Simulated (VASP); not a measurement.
Here is a VASP 6.6.1 calculation.

INCAR

```
SYSTEM = ZrBrCl3
PREC = Accurate ; ENCUT = 500
EDIFF = 1E-6 ; ISMEAR = 0
SIGMA = 0.1 ; LREAL = .FALSE.
LASPH = .TRUE. ; NELM = 120
ALGO = Normal ; ISIF = 2
LWAVE = .FALSE. ; LCHARG = .FALSE.
GGA = PE ; NBANDS = 28
GGA_COMPAT = .FALSE.
```

KPOINTS

```
regular mesh
0
G
  4 4 4
  0 0 0
```

File POSCAR:

```
ZrBrCl3
1.0
    5.1795106800      0.0000000000      0.0000000000
    0.0000000000      5.1795106800      0.0000000000
    0.0000000000      0.0000000000      5.1795106800
Zr Br Cl
1 1 3
Direct
    0.0000000000      0.0000000000      0.0000000000
    0.5000000000      0.5000000000      0.5000000000
    0.0000000000      0.5000000000      0.5000000000
    0.5000000000      0.5000000000      0.0000000000
    0.5000000000      0.0000000000      0.5000000000
```

Potentials or basis: VASP PAW PBE potentials, release 64 (Zr_sv, Br, Cl).

Command:

```bash
$ cat potpaw_PBE.64/Zr_sv/POTCAR potpaw_PBE.64/Br/POTCAR potpaw_PBE.64/Cl/POTCAR > POTCAR
$ mpirun -np 1 vasp_std > vasp.out
```

Question: What does it give for the pressure?

Answer: 2.3 GPa.

Question: Predict the band gap on the k mesh.

Answer: Zero (bands 20 and 21 overlap by 0.12 eV).

Run time: the PBE single point behind this (5 atoms in its input) took 48 s of wall time on one MPI rank of Intel Xeon 8481C. The host was shared with other jobs, which can slow a run.
